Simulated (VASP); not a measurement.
# HfMoN (an interface model) in VASP: a series of runs

The runs below take HfMoN (an interface model) through single point, with PBE.

Program: VASP 6.6.1. These are calculated values, not measurements. Logs are shortened: lines on timing, memory, paths and dates and some standing lists are left out, and cuts for length are marked.

### 1 The cell of the first run

The cell holds layers of an interface, 12 atoms: a = 3.216 Å, b = 3.216 Å, c = 26.670 Å, α = 90.00°, β = 90.00°, γ = 90.00°.

### 2 Single point, PBE

File INCAR:

```
PREC = Accurate ; ENCUT = 520
EDIFF = 1E-6 ; ISMEAR = 1
SIGMA = 0.1 ; LREAL = F
LASPH = T ; NELM = 120
ALGO = Normal ; ISIF = 2
LWAVE = F ; LCHARG = F
LDIPOL = T ; IDIPOL = 3
DIPOL = 0.5 0.5 0.460 ; GGA = PE
NBANDS = 70 ; GGA_COMPAT = F
NELMDL = -8
```

File KPOINTS:

```
regular mesh
0
Gamma
  7 7 1
```

File POSCAR:

```
HfMoN
1.0
    3.2158941626      0.0000000000      0.0000000000
    0.0000000000      3.2158941626      0.0000000000
    0.0000000000      0.0000000000     26.6698815289
Hf N Mo
4 4 4
Direct
    0.0000000000      0.0000000000      0.2249728779
    0.5000000000      0.5000000000      0.3102768952
    0.0000000000      0.0000000000      0.3935365034
    0.5000000000      0.5000000000      0.4840142401
    0.5000000000      0.5000000000      0.2249728779
    0.0000000000      0.0000000000      0.3040166736
    0.5000000000      0.5000000000      0.3987321672
    0.0000000000      0.0000000000      0.4748717939
    0.5000000000      0.5000000000      0.5967717448
    0.0000000000      0.0000000000      0.6440990440
    0.5000000000      0.5000000000      0.7095921528
    0.0000000000      0.0000000000      0.7571558022
```

Potentials or basis: VASP PAW PBE potentials, release 64 (Hf_pv, N, Mo_sv).

On the command line:

```sh
$ cat potpaw_PBE.64/Hf_pv/POTCAR potpaw_PBE.64/N/POTCAR potpaw_PBE.64/Mo_sv/POTCAR > POTCAR
$ mpirun -np 1 vasp_std > vasp.out
```

OUTCAR:

```text
PREC = Accurate
   ENCUT = 520
   EDIFF = 1E-6
   ISMEAR = 1
   LREAL = F
   LASPH = T
   NELM = 120
   ISIF = 2
   GGA = PE
   NELMDL = -8

 ion  position               nearest neighbor table
   1  0.000  0.000  0.225-   6 2.11   5 2.27   5 2.27   5 2.27   5 2.27   2 3.22   2 3.22   2 3.22
                             2 3.22
   2  0.500  0.500  0.310-   5 2.28   6 2.28   6 2.28   6 2.28   6 2.28   7 2.36   3 3.18   3 3.18
                             3 3.18   3 3.18   1 3.22   1 3.22   1 3.22   1 3.22
   3  0.000  0.000  0.394-   8 2.17   7 2.28   7 2.28   7 2.28   7 2.28   6 2.39   2 3.18   2 3.18
                             2 3.18   2 3.18   4 3.32   4 3.32   4 3.32   4 3.32
   4  0.500  0.500  0.484-   7 2.27   8 2.29   8 2.29   8 2.29   8 2.29   9 3.01   3 3.32   3 3.32
                             3 3.32   3 3.32
   5  0.500  0.500  0.225-   1 2.27   1 2.27   1 2.27   1 2.27   2 2.28
   6  0.000  0.000  0.304-   1 2.11   2 2.28   2 2.28   2 2.28   2 2.28   3 2.39
   7  0.500  0.500  0.399-   4 2.27   3 2.28   3 2.28   3 2.28   3 2.28   2 2.36
   8  0.000  0.000  0.475-   3 2.17   4 2.29   4 2.29   4 2.29   4 2.29
   9  0.500  0.500  0.597-  10 2.60  10 2.60  10 2.60  10 2.60   4 3.01  11 3.01
  10  0.000  0.000  0.644-   9 2.60   9 2.60   9 2.60   9 2.60  11 2.87  11 2.87  11 2.87  11 2.87
                            12 3.02
  11  0.500  0.500  0.710-  12 2.60  12 2.60  12 2.60  12 2.60  10 2.87  10 2.87  10 2.87  10 2.87
                             9 3.01
  12  0.000  0.000  0.757-  11 2.60  11 2.60  11 2.60  11 2.60  10 3.02

  LATTYP: Found a simple tetragonal cell.
 ALAT       =     3.2158941626
 C/A-ratio  =     8.2931465342

  Lattice vectors:

 A1 = (   3.2158941626,   0.0000000000,   0.0000000000)
 A2 = (   0.0000000000,   3.2158941626,   0.0000000000)
 A3 = (   0.0000000000,   0.0000000000,  26.6698815289)

Analysis of symmetry for initial positions (statically):
=====================================================================
 Subroutine PRICEL returns:
 Original cell was already a primitive cell.

 Routine SETGRP: Setting up the symmetry group for a
 simple tetragonal supercell.

 Subroutine GETGRP returns: Found  8 space group operations
 (whereof  8 operations were pure point group operations)
 out of a pool of 16 trial point group operations.

The static configuration has the point symmetry C_4v.

Analysis of symmetry for dynamics (positions and initial velocities):
=====================================================================
 Subroutine PRICEL returns:
 Original cell was already a primitive cell.

 Routine SETGRP: Setting up the symmetry group for a
 simple tetragonal supercell.

 Subroutine GETGRP returns: Found  8 space group operations
 (whereof  8 operations were pure point group operations)
 out of a pool of 16 trial point group operations.

The dynamic configuration has the point symmetry C_4v.

 Subroutine INISYM returns: Found  8 space group operations
 (whereof  8 operations are pure point group operations),
 and found     1 'primitive' translations

----------------------------------------------------------------------------------------

                                     Primitive cell

  volume of cell :     275.8193

  direct lattice vectors                    reciprocal lattice vectors
     3.215894163  0.000000000  0.000000000     0.310955507  0.000000000  0.000000000
     0.000000000  3.215894163  0.000000000     0.000000000  0.310955507  0.000000000
     0.000000000  0.000000000 26.669881529     0.000000000  0.000000000  0.037495480

  length of vectors
     3.215894163  3.215894163 26.669881529     0.310955507  0.310955507  0.037495480

  position of ions in fractional coordinates (direct lattice)
     0.000000000  0.000000000  0.224972878
     0.500000000  0.500000000  0.310276895
     0.000000000  0.000000000  0.393536503
     0.500000000  0.500000000  0.484014240
     0.500000000  0.500000000  0.224972878
     0.000000000  0.000000000  0.304016674
     0.500000000  0.500000000  0.398732167
     0.000000000  0.000000000  0.474871794
     0.500000000  0.500000000  0.596771745
     0.000000000  0.000000000  0.644099044
     0.500000000  0.500000000  0.709592153
     0.000000000  0.000000000  0.757155802

  ion indices of the primitive-cell ions
   primitive index   ion index
                 1           1
                 2           2
                 3           3
                 4           4
                 5           5
                 6           6
                 7           7
                 8           8
                 9           9
                10          10
                11          11
                12          12

----------------------------------------------------------------------------------------

 KPOINTS: regular mesh

Automatic generation of k-mesh.
 Grid dimensions read from file:
 generate k-points for:    7    7    1

 Generating k-lattice:

  Cartesian coordinates                     Fractional coordinates (reciprocal lattice)
     0.044422215  0.000000000  0.000000000     0.142857143  0.000000000  0.000000000
     0.000000000  0.044422215  0.000000000     0.000000000  0.142857143  0.000000000
     0.000000000  0.000000000  0.037495480     0.000000000  0.000000000  1.000000000

  Length of vectors
     0.044422215  0.044422215  0.037495480

  Shift w.r.t. Gamma in fractional coordinates (k-lattice)
     0.000000000  0.000000000  0.000000000

 Subroutine IBZKPT returns following result:
 ===========================================

 Found     10 irreducible k-points:

 Following reciprocal coordinates:
            Coordinates               Weight
  0.000000  0.000000  0.000000      1.000000
  0.142857  0.000000  0.000000      4.000000
  0.285714  0.000000  0.000000      4.000000
  0.428571  0.000000  0.000000      4.000000
  0.142857  0.142857  0.000000      4.000000
  0.285714  0.142857  0.000000      8.000000
  0.428571  0.142857  0.000000      8.000000
  0.285714  0.285714  0.000000      4.000000
  0.428571  0.285714  0.000000      8.000000
  0.428571  0.428571  0.000000      4.000000
   k-points           NKPTS =     10   k-points in BZ     NKDIM =     10   number of bands    NBANDS=     70
   number of dos      NEDOS =    301   number of ions     NIONS =     12
   total plane-waves  NPLWV = 115200
   dimension x,y,z NGX =    24 NGY =   24 NGZ =  200
   dimension x,y,z NGXF=    48 NGYF=   48 NGZF=  400
   ions per type =               4   4   4
   NGX,Y,Z   is equivalent  to a cutoff of  12.41, 12.41, 12.47 a.u.
   NGXF,Y,Z  is equivalent  to a cutoff of  24.81, 24.81, 24.93 a.u.
 SYSTEM =  unknown system
   PREC   = accura    normal or accurate (medium, high low for compatibility)
   ISTART =      0    job   : 0-new  1-cont  2-samecut
   ICHARG =      2    charge: 1-file 2-atom 10-const
   ISPIN  =      1    spin polarized calculation?
   LNONCOLLINEAR =      F non collinear calculations
   LSORBIT =      F    spin-orbit coupling
   LASPH  =      T    aspherical Exc in radial PAW
   ENCUT  =  520.0 eV  38.22 Ry    6.18 a.u.   5.98  5.98 49.59*2*pi/ulx,y,z
   NELM   =    120;   NELMIN=  2; NELMDL= -8     # of ELM steps
   EDIFF  = 0.1E-05   stopping-criterion for ELM
   LREAL  =      F    real-space projection
   EDIFFG = 0.1E-04   stopping-criterion for IOM
   NSW    =      0    number of steps for IOM
   IBRION =     -1    ionic relax: 0-MD 1-quasi-New 2-CG
   NFREE  =      0    steps in history (QN), initial steepest desc. (CG)
   ISIF   =      2    stress and relaxation
   ISYM   =      2    0-nonsym 1-usesym 2-fastsym
   POTIM  = 0.5000    time-step for ionic-motion
   TEBEG  =    0.0;   TEEND  =   0.0 temperature during run
   PSTRESS=    0.0 pullay stress
   NELECT =     116.0000    total number of electrons
   NUPDOWN=      -1.0000    fix difference up-down
   EMIN   =  10.00;   EMAX   =-10.00  energy-range for DOS
   EFERMI =   0.00;   METHOD = LEGACY
   ISMEAR =     1;   SIGMA  =   0.10  broadening in eV -4-tet -1-fermi 0-gaus
   EFERMI_NEDOS =   21; number of points for ismear=-14 and -15
   IALGO  =     38    algorithm
   IMIX   =      4    mixing-type and parameters
     AMIX     =   0.40;   BMIX     =  1.00
     AMIX_MAG =   1.60;   BMIX_MAG =  1.00
  volume/ion in A,a.u.               =      22.98       155.11
  Fermi-wavevector in a.u.,A,eV,Ry     =   1.226552  2.317847 20.469010  1.504430
  Thomas-Fermi vector in A             =   2.361549
   LORBIT       =      0    0 simple, 1 ext, 2 COOP (PROOUT), +10 PAW based schemes
   GGA     = PE    functional components
   LHFCALC =     F    Hartree Fock is set to
   AEXX    =    0.0000 exact exchange contribution
   IVDW    =     0    specifies the selected vdW correction
   LEPSILON=     F    determine dielectric tensor
   LRPA    =     F    only Hartree local field effects (RPA)
 non-spin polarized calculation
 Methfessel and Paxton  Order N= 1 SIGMA  =   0.10
  energy-cutoff  :      520.00
  volume of cell :      275.82
 maximum number of plane-waves:      7495
 NGX is ok and might be reduce to    24
   NGX = 11   NGY = 11   NGZ = 99

 dipolmoment           0.000000      0.000000     -0.015875 electrons x Angstroem

 number of electron     116.0000001 magnetization

 dipolmoment           0.000000      0.000000      0.080042 electrons x Angstroem

 Free energy of the ion-electron system (eV)
  ---------------------------------------------------
  ext. energy  EPLUGINS =         0.00000000
  ---------------------------------------------------
  free energy    TOTEN  =      -125.34822185 eV

  energy without entropy =     -125.35023879  energy(sigma->0) =     -125.34889416

 E-fermi :   4.2456     XC(G=0):  -8.3868

 val. band max:        4.2422145432   @ k =   0.1429   0.0000   0.0000
 cond. band min:       4.2539890436   @ k =   0.4286   0.4286   0.0000
 fundamental gap:      0.0117745004
 Fermi energy:         4.2455703179

 k-point     1 :       0.0000    0.0000    0.0000
  band No.  band energies     occupation
      1     -56.6618      2.00000
      2     -56.5125      2.00000
      3     -56.1613      2.00000
      4     -56.0620      2.00000
      5     -30.9282      2.00000
      6     -30.9282      2.00000
[... 62 lines left out ...]
     69       6.0955     -0.00000
     70       6.1360     -0.00000

 k-point     2 :       0.1429    0.0000    0.0000
  band No.  band energies     occupation
      1     -56.6414      2.00000
      2     -56.4978      2.00000
      3     -56.1732      2.00000
      4     -56.0748      2.00000
      5     -30.9929      2.00000
      6     -30.9507      2.00000
[... 62 lines left out ...]
     69       5.6638     -0.00000
     70       6.3005      0.00000

 k-point     3 :       0.2857    0.0000    0.0000
  band No.  band energies     occupation
      1     -56.5893      2.00000
      2     -56.4623      2.00000
      3     -56.2044      2.00000
      4     -56.1074      2.00000
      5     -31.1307      2.00000
      6     -31.0837      2.00000
[... 500 lines left out ...]
     69       6.8599      0.00000
     70       6.9382      0.00000

 k-point    10 :       0.4286    0.4286    0.0000
  band No.  band energies     occupation
      1     -56.5122      2.00000
      2     -56.4130      2.00000
      3     -56.2253      2.00000
      4     -56.1304      2.00000
      5     -31.2877      2.00000
      6     -31.2584      2.00000
[... 62 lines left out ...]
     69       6.8722      0.00000
     70       7.1808      0.00000

------------------------ aborting loop because EDIFF is reached ----------------------------------------

 vacuum level on the upper side and lower side of the slab       (xc-potential included)         0.147        -1.089

  FORCE on cell =-STRESS in cart. coord.  units (eV):
  Direction    XX          YY          ZZ          XY          YZ          ZX
  --------------------------------------------------------------------------------------
  -------------------------------------------------------------------------------------
  Total      -10.2888567    -10.2888567     -0.9098589      0.0000000      0.0000000      0.0000000
  in kB      -59.7658529    -59.7658529     -5.2851832      0.0000000      0.0000000      0.0000000
  external PRESSURE =     -41.6056297 kB  Pullay stress =       0.0000000 kB

 VOLUME and BASIS-vectors are now :
 -----------------------------------------------------------------------------
  energy-cutoff  :      520.00
  volume of cell :      275.82
      direct lattice vectors                 reciprocal lattice vectors
     3.215894163  0.000000000  0.000000000     0.310955507  0.000000000  0.000000000
     0.000000000  3.215894163  0.000000000     0.000000000  0.310955507  0.000000000
     0.000000000  0.000000000 26.669881529     0.000000000  0.000000000  0.037495480

 POSITION                                       TOTAL-FORCE (eV/Angst)
 -----------------------------------------------------------------------------------
      0.00000      0.00000      6.00000         0.000000      0.000000      0.887824
      1.60795      1.60795      8.27505         0.000000      0.000000     -0.046666
      0.00000      0.00000     10.49557         0.000000      0.000000      0.035647
      1.60795      1.60795     12.90860         0.000000     -0.000000     -0.071961
      1.60795      1.60795      6.00000         0.000000      0.000000     -0.740197
      0.00000      0.00000      8.10809         0.000000      0.000000     -0.011548
      1.60795      1.60795     10.63414         0.000000      0.000000      0.017730
      0.00000      0.00000     12.66477         0.000000     -0.000000     -0.029063
      1.60795      1.60795     15.91583        -0.000000      0.000000     -0.128791
      0.00000      0.00000     17.17805         0.000000     -0.000000      0.073032
      1.60795      1.60795     18.92474         0.000000      0.000000     -0.020754
      0.00000      0.00000     20.19326         0.000000      0.000000      0.034749
 -----------------------------------------------------------------------------------
    total drift:                                0.000000     -0.000000      0.000538

  FREE ENERGIE OF THE ION-ELECTRON SYSTEM (eV)
  ---------------------------------------------------
  free  energy   TOTEN  =      -125.3482218475 eV

  energy  without entropy=     -125.3502387878  energy(sigma->0) =     -125.34889416

 vacuum level on the upper side and lower side of the slab         7.564         6.279
```

Wall time 22 min (1 thread of Intel Xeon 8259CL, shared host); peak memory 0.44 GiB.

Results:

| Item | Value |
| --- | --- |
| Free energy | -125.3482 eV |
| Largest force | 0.888 eV/Å |
| Band gap on the k mesh | zero (bands 58 and 59 overlap by 1.16 eV) |

Forces in eV/Å, atoms in the order of the input:
```
Hf   0.000  0.000  0.888
Hf   0.000  0.000 -0.047
Hf   0.000  0.000  0.036
Hf   0.000  0.000 -0.072
N    0.000  0.000 -0.740
N    0.000  0.000 -0.012
N    0.000  0.000  0.018
N    0.000  0.000 -0.029
Mo   0.000  0.000 -0.129
Mo   0.000  0.000  0.073
Mo   0.000  0.000 -0.021
Mo   0.000  0.000  0.035
```

Caveat: spin-orbit coupling is left out, which moves the levels of the heavy elements.

### 3 Single point, PBE

File INCAR:

```
SYSTEM = HfMoN
ALGO = Normal
DIPOL = 0.5 0.5 0.460
EDIFF = 1E-6
ENCUT = 520
GGA = PE
GGA_COMPAT = .FALSE.
IDIPOL = 3
ISIF = 2
ISMEAR = 1
LASPH = .TRUE.
LCHARG = .FALSE.
LDIPOL = .TRUE.
LREAL = .FALSE.
LWAVE = .FALSE.
NBANDS = 70
NELM = 120
NELMDL = -8
PREC = Accurate
SIGMA = 0.1
```

File KPOINTS:

```
k-points
0
G
  10 10 1
  0 0 0
```

File POSCAR:

```
HfMoN
1.0
    3.2158941626      0.0000000000      0.0000000000
    0.0000000000      3.2158941626      0.0000000000
    0.0000000000      0.0000000000     26.6698815289
Hf N Mo
4 4 4
Direct
    0.0000000000      0.0000000000      0.2249728779
    0.5000000000      0.5000000000      0.3101436853
    0.0000000000      0.0000000000      0.3937687932
    0.5000000000      0.5000000000      0.4848040124
    0.5000000000      0.5000000000      0.2249728779
    0.0000000000      0.0000000000      0.3039263649
    0.5000000000      0.5000000000      0.3993984251
    0.0000000000      0.0000000000      0.4751091940
    0.5000000000      0.5000000000      0.5963293060
    0.0000000000      0.0000000000      0.6444801574
    0.5000000000      0.5000000000      0.7097283483
    0.0000000000      0.0000000000      0.7578035411
```

Potentials or basis: VASP PAW PBE potentials, release 64 (Hf_pv, N, Mo_sv).

On the command line:

```sh
$ cat potpaw_PBE.64/Hf_pv/POTCAR potpaw_PBE.64/N/POTCAR potpaw_PBE.64/Mo_sv/POTCAR > POTCAR
$ mpirun -np 1 vasp_std > vasp.out
```

OUTCAR:

```text
SYSTEM = HfMoN
   EDIFF = 1E-6
   ENCUT = 520
   GGA = PE
   ISIF = 2
   ISMEAR = 1
   LASPH = .TRUE.
   LREAL = .FALSE.
   NELM = 120
   NELMDL = -8
   PREC = Accurate

 ion  position               nearest neighbor table
   1  0.000  0.000  0.225-   6 2.11   5 2.27   5 2.27   5 2.27   5 2.27   2 3.21   2 3.21   2 3.21
                             2 3.21
   2  0.500  0.500  0.310-   5 2.27   6 2.28   6 2.28   6 2.28   6 2.28   7 2.38   3 3.19   3 3.19
                             3 3.19   3 3.19   1 3.21   1 3.21   1 3.21   1 3.21
   3  0.000  0.000  0.394-   8 2.17   7 2.28   7 2.28   7 2.28   7 2.28   6 2.40   2 3.19   2 3.19
                             2 3.19   2 3.19   4 3.33   4 3.33   4 3.33   4 3.33
   4  0.500  0.500  0.485-   7 2.28   8 2.29   8 2.29   8 2.29   8 2.29   9 2.97   3 3.33   3 3.33
[... 1775 lines left out ...]
     0.000000000  3.215894163  0.000000000     0.000000000  0.310955507  0.000000000
     0.000000000  0.000000000 26.669881529     0.000000000  0.000000000  0.037495480

 POSITION                                       TOTAL-FORCE (eV/Angst)
 -----------------------------------------------------------------------------------
      0.00000      0.00000      6.00000        -0.000000     -0.000000      1.021242
      1.60795      1.60795      8.27150        -0.000000     -0.000000     -0.026366
      0.00000      0.00000     10.50177        -0.000000     -0.000000      0.031738
      1.60795      1.60795     12.92967        -0.000000     -0.000000     -0.104471
      1.60795      1.60795      6.00000        -0.000000      0.000000     -0.861684
      0.00000      0.00000      8.10568        -0.000000     -0.000000     -0.003566
      1.60795      1.60795     10.65191        -0.000000     -0.000000     -0.001393
      0.00000      0.00000     12.67111        -0.000000     -0.000000     -0.051176
      1.60795      1.60795     15.90403        -0.000000      0.000000     -0.043599
      0.00000      0.00000     17.18821        -0.000000     -0.000000      0.022295
      1.60795      1.60795     18.92837         0.000000     -0.000000     -0.017317
      0.00000      0.00000     20.21053        -0.000000     -0.000000      0.034296
 -----------------------------------------------------------------------------------
    total drift:                                0.000000     -0.000000     -0.000071

  FREE ENERGIE OF THE ION-ELECTRON SYSTEM (eV)
  ---------------------------------------------------
  free  energy   TOTEN  =      -125.3084219363 eV

  energy  without entropy=     -125.3073898859  energy(sigma->0) =     -125.30807792

 vacuum level on the upper side and lower side of the slab         7.538         6.187
```

Wall time 53 min (1 thread of Intel Xeon 8259CL, shared host); peak memory 0.55 GiB.

What came out:

```yaml
Free_energy: -125.3084 eV
Largest_force: 1.021 eV/Å
Band_gap_on_the_k_mesh: zero (bands 58 and 59 overlap by 1.19 eV)
```

Forces on the atoms (eV/Å):
```
Hf   0.000  0.000  1.021
Hf   0.000  0.000 -0.026
Hf   0.000  0.000  0.032
Hf   0.000  0.000 -0.104
N    0.000  0.000 -0.862
N    0.000  0.000 -0.004
N    0.000  0.000 -0.001
N    0.000  0.000 -0.051
Mo   0.000  0.000 -0.044
Mo   0.000  0.000  0.022
Mo   0.000  0.000 -0.017
Mo   0.000  0.000  0.034
```

Caveat: spin-orbit coupling is left out, which moves the levels of the heavy elements.
